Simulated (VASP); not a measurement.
# SnO (Romarchite) (P4/nmm) in VASP: notebook, part 2 of 2

VASP 6.6.1. Earlier steps stand in the parts before.

## 5. Single point, PBE+D3(BJ)

This run uses another cell than the first one, of 17.51 Å³/atom, 1.023 times its volume.

INCAR

```
SYSTEM = SnO
ALGO     = Normal         ! electronic algorithm
EDIFF    = 1E-7           ! SCF threshold, eV
ENCUT    = 520            ! plane-wave cutoff, eV
GGA      = PE             ! functional
ISIF     = 2              ! what is computed and relaxed
ISMEAR   = -1             ! smearing method
IVDW     = 12             ! dispersion correction
LASPH    = .True.         ! aspherical terms in the spheres
LCHARG   = .True.         ! write CHGCAR
LELF     = .True.         ! ELF
LREAL    = .False.        ! projectors in reciprocal space
LVHAR    = .True.       
LWAVE    = .False.        ! write WAVECAR
NBANDS   = 28             ! bands
NELM     = 80             ! most SCF steps
PREC     = Accurate       ! precision mode
SIGMA    = 0.02           ! smearing width, eV
```

KPOINTS

```
k-points
0
Gamma
  6 6 6
  0 0 0
```

POSCAR

```
SnO
1.0
    3.8352661195      0.0000000000      0.0000000000
    0.0000000000      3.8352661195      0.0000000000
    0.0000000000      0.0000000000      4.7605544001
Sn O
2 2
Direct
    0.5000000000      0.0000000000      0.2435793413
    0.0000000000      0.5000000000      0.7564206587
    0.0000000000      0.0000000000      0.0000000000
    0.5000000000      0.5000000000      0.0000000000
```

Launch:

```bash
cat potpaw_PBE.64/Sn_d/POTCAR potpaw_PBE.64/O/POTCAR > POTCAR
mpirun -np 1 vasp_std > vasp.out
```

It took 56 s on 1 thread of Intel Xeon 6975P-C (Granite Rapids), shared host; peak memory 0.21 GiB.

Results (log left out):

- Free energy: -23.6283 eV
- Pressure: 0.2 GPa
- Largest force: 0.079 eV/Å
- Band gap on the k mesh: zero (filled and empty bands overlap)
- Dispersion energy per atom: -0.235 eV

Forces in eV/Å, atoms in the order of the input:
```
Sn   0.000  0.000  0.079
Sn   0.000  0.000 -0.079
O    0.000  0.000  0.000
O    0.000  0.000  0.000
```

Levels at points of the mesh, in eV from the Fermi level:
```tsv
k point	band 17	band 18	band 19	band 20	band 21	band 22	band 23	band 24
(0.00, 0.00, 0.00)	-3.33	-3.04	-3.04	0.01	2.18	4.54	4.54	4.70
(0.50, 0.00, 0.00)	-4.68	-4.68	-2.66	-2.66	3.30	3.30	5.82	5.82
(0.50, 0.50, 0.00)	-2.39	-2.39	-1.84	-1.84	0.01	0.01	4.56	4.56
(0.00, 0.00, 0.50)	-3.05	-3.05	-2.99	-2.07	1.74	2.84	2.84	3.58
(0.50, 0.00, 0.50)	-4.63	-4.63	-1.66	-1.66	2.71	2.71	5.29	5.29
(0.50, 0.50, 0.50)	-2.72	-2.72	-2.39	-2.39	2.35	2.35	4.24	4.24
```

Caveat: spin-orbit coupling is left out, which moves the levels of the heavy elements; pairwise dispersion overbinds metals, which lowers pressure and volume.

## 6. Single point, r2SCAN+rVV10

POSCAR

```
SnO
1.0
    3.7926488455      0.0000000000      0.0000000000
    0.0000000000      3.7926488455      0.0000000000
    0.0000000000      0.0000000000      4.7582138958
Sn O
2 2
Direct
    0.5000000000      0.0000000000      0.2410340807
    0.0000000000      0.5000000000      0.7589659193
    0.0000000000      0.0000000000      0.0000000000
    0.5000000000      0.5000000000      0.0000000000
```

INCAR.step1

```
SYSTEM = SnO
PREC = Accurate
ENCUT = 520
ISMEAR = -1
SIGMA = 0.02
LREAL = .False.
LASPH = .True.
NELM = 80
NBANDS = 28
GGA = PE
ALGO = Normal
EDIFF = 1E-4
LWAVE = .True.
LCHARG = .False.
```

INCAR.step2

```
SYSTEM = SnO
PREC = Accurate
ENCUT = 520
EDIFF = 1E-6
ISMEAR = -1
SIGMA = 0.02
LREAL = .False.
LASPH = .True.
NELM = 80
ALGO = Normal
ISIF = 2
LWAVE = .False.
LCHARG = .False.
METAGGA = R2SCAN
LMIXTAU = .True.
LUSE_VDW = .True.
IVDW_NL = 2
BPARAM = 11.95
CPARAM = 0.0093
NBANDS = 28
ISTART = 1
```

KPOINTS

```
Automatic mesh
0
Gamma
  6 6 6
  0 0 0
```

Potentials or basis: VASP PAW PBE potentials, release 64 (Sn_d, O).

Launch:

```bash
cat potpaw_PBE.64/Sn_d/POTCAR potpaw_PBE.64/O/POTCAR > POTCAR
cp INCAR.step1 INCAR
mpirun -np 1 vasp_std > vasp.out
cp INCAR.step2 INCAR
mpirun -np 1 vasp_std > vasp.out
```

OUTCAR:

```text
SYSTEM = SnO
   PREC = Accurate
   ENCUT = 520
   EDIFF = 1E-6
   ISMEAR = -1
   LREAL = .False.
   LASPH = .True.
   NELM = 80
   ISIF = 2
   METAGGA = R2SCAN
   IVDW_NL = 2
   BPARAM = 11.95
   ISTART = 1

 ion  position               nearest neighbor table
   1  0.500  0.000  0.241-   3 2.22   4 2.22   4 2.22   3 2.22   2 3.53   2 3.53   2 3.53   2 3.53
                             2 3.64   2 3.64   2 3.64   2 3.64
   2  0.000  0.500  0.759-   3 2.22   4 2.22   3 2.22   4 2.22   1 3.53   1 3.53   1 3.53   1 3.53
                             1 3.64   1 3.64   1 3.64   1 3.64
   3  0.000  0.000  0.000-   1 2.22   2 2.22   2 2.22   1 2.22
   4  0.500  0.500  0.000-   1 2.22   2 2.22   1 2.22   2 2.22

  LATTYP: Found a simple tetragonal cell.
 ALAT       =     3.7926488455
 C/A-ratio  =     1.2545885711

  Lattice vectors:

 A1 = (   3.7926488455,   0.0000000000,   0.0000000000)
 A2 = (   0.0000000000,   3.7926488455,   0.0000000000)
 A3 = (   0.0000000000,   0.0000000000,   4.7582138958)

Analysis of symmetry for initial positions (statically):
=====================================================================
[... 173 lines left out ...]
  ext. energy  EPLUGINS =         0.00000000
  ---------------------------------------------------
  free energy    TOTEN  =       -65.82776893 eV

  energy without entropy =      -65.82741031  energy(sigma->0) =      -65.82758962

 E-fermi :   7.4636     XC(G=0): -11.1357

 val. band max:        7.3199588393   @ k =   0.1667   0.0000   0.0000
 cond. band min:       7.4766733679   @ k =   0.0000   0.0000   0.0000
 fundamental gap:      0.1567145286
 Fermi energy:         7.4636028689

 k-point     1 :       0.0000    0.0000    0.0000
  band No.  band energies     occupation
      1     -15.5702      2.00000
      2     -14.9777      2.00000
      3     -14.9729      2.00000
      4     -14.9729      2.00000
      5     -14.9180      2.00000
      6     -14.9001      2.00000
[... 733 lines left out ...]
     27      17.0864      0.00000
     28      17.0864      0.00000

 [... further k-points ...]
[... 5 lines left out ...]
  --------------------------------------------------------------------------------------
  -------------------------------------------------------------------------------------
  Total        0.3005918      0.3005918      0.2924366      0.0000000      0.0000000      0.0000000
  in kB        7.0365282      7.0365282      6.8456242      0.0000000      0.0000000      0.0000000
  external PRESSURE =       6.9728935 kB  Pullay stress =       0.0000000 kB

 VOLUME and BASIS-vectors are now :
 -----------------------------------------------------------------------------
  energy-cutoff  :      520.00
  volume of cell :       68.44
      direct lattice vectors                 reciprocal lattice vectors
     3.792648846  0.000000000  0.000000000     0.263667964  0.000000000  0.000000000
     0.000000000  3.792648846  0.000000000     0.000000000  0.263667964  0.000000000
     0.000000000  0.000000000  4.758213896     0.000000000  0.000000000  0.210162893

 POSITION                                       TOTAL-FORCE (eV/Angst)
 -----------------------------------------------------------------------------------
      1.89632      0.00000      1.14689         0.000000      0.000000      0.150650
      0.00000      1.89632      3.61132         0.000000      0.000000     -0.150650
      0.00000      0.00000      0.00000         0.000000     -0.000000      0.000000
      1.89632      1.89632      0.00000        -0.000000      0.000000      0.000000
 -----------------------------------------------------------------------------------
    total drift:                                0.000000      0.000000      0.000000

  FREE ENERGIE OF THE ION-ELECTRON SYSTEM (eV)
  ---------------------------------------------------
  free  energy   TOTEN  =       -65.8277689331 eV

  energy  without entropy=      -65.8274103099  energy(sigma->0) =      -65.82758962
```

Run time: 2.6 min. Hardware: 1 thread of Intel Xeon 6975P-C (Granite Rapids), shared host; peak memory 0.33 GiB.

What came out:

```yaml
Free_energy: -65.8278 eV
Pressure: 0.7 GPa
Largest_force: 0.151 eV/Å
Band_gap_on_the_k_mesh: zero (filled and empty bands touch)
```

Forces on the atoms (eV/Å):
```
Sn   0.000  0.000  0.151
Sn   0.000  0.000 -0.151
O    0.000  0.000  0.000
O    0.000  0.000  0.000
```

Levels at points of the mesh, in eV from the Fermi level:
```csv
k point,band 18,band 19,band 20,band 21,band 22,band 23
"(0.00, 0.00, 0.00)",-3.67,-3.67,0.01,2.47,4.74,4.74
"(0.50, 0.00, 0.00)",-5.39,-3.09,-3.09,3.55,3.55,6.15
"(0.50, 0.50, 0.00)",-2.99,-2.15,-2.15,0.01,0.01,4.72
"(0.00, 0.00, 0.50)",-3.69,-2.95,-2.61,1.93,2.95,2.95
"(0.50, 0.00, 0.50)",-5.35,-2.06,-2.06,2.85,2.85,5.59
"(0.50, 0.50, 0.50)",-3.03,-2.99,-2.99,2.36,2.36,4.52
```

Caveat: the PAW data sets were made with another functional, which shifts forces and pressure a little; spin-orbit coupling is left out, which moves the levels of the heavy elements.

## 7. Summary

| level | potentials or basis | cell | gap on the mesh (eV) | pressure (GPa) | largest force (eV/Å) |
| --- | --- | --- | --- | --- | --- |
| PBE | VASP PAW PBE potentials, release 64 (Sn_d, O) | a = 3.793, b = 3.793, c = 4.758 Å, 4 atoms | none | 5.6 | 0.58 |
| LDA | VASP PAW LDA potentials, release 64 (Sn_d, O) | a = 3.793, b = 3.793, c = 4.758 Å, 4 atoms | - | -1.5 | 0.01 |
| PBE+D4 | VASP PAW PBE potentials, release 64 (Sn_d, O) | a = 3.832, b = 3.832, c = 4.742 Å, 4 atoms | none | 0.2 | 0.08 |
| PBE+D3(BJ) | VASP PAW PBE potentials, release 64 (Sn_d, O) | a = 3.835, b = 3.835, c = 4.761 Å, 4 atoms | none | 0.2 | 0.08 |
| r2SCAN+rVV10 | VASP PAW PBE potentials, release 64 (Sn_d, O) | a = 3.793, b = 3.793, c = 4.758 Å, 4 atoms | none | 0.7 | 0.15 |

Alike in all rows: task single point; no spin polarisation; k mesh 6 × 6 × 6; cutoff (eV) 520; smearing fermi-dirac 0.02 eV.

Caveats: spin-orbit coupling is left out, which moves the levels of the heavy elements; pairwise dispersion overbinds metals, which lowers pressure and volume (some runs); the PAW data sets were made with another functional, which shifts forces and pressure a little (some runs).

Total energies depend on the potentials used, so only differences within one code and one set of settings carry meaning.
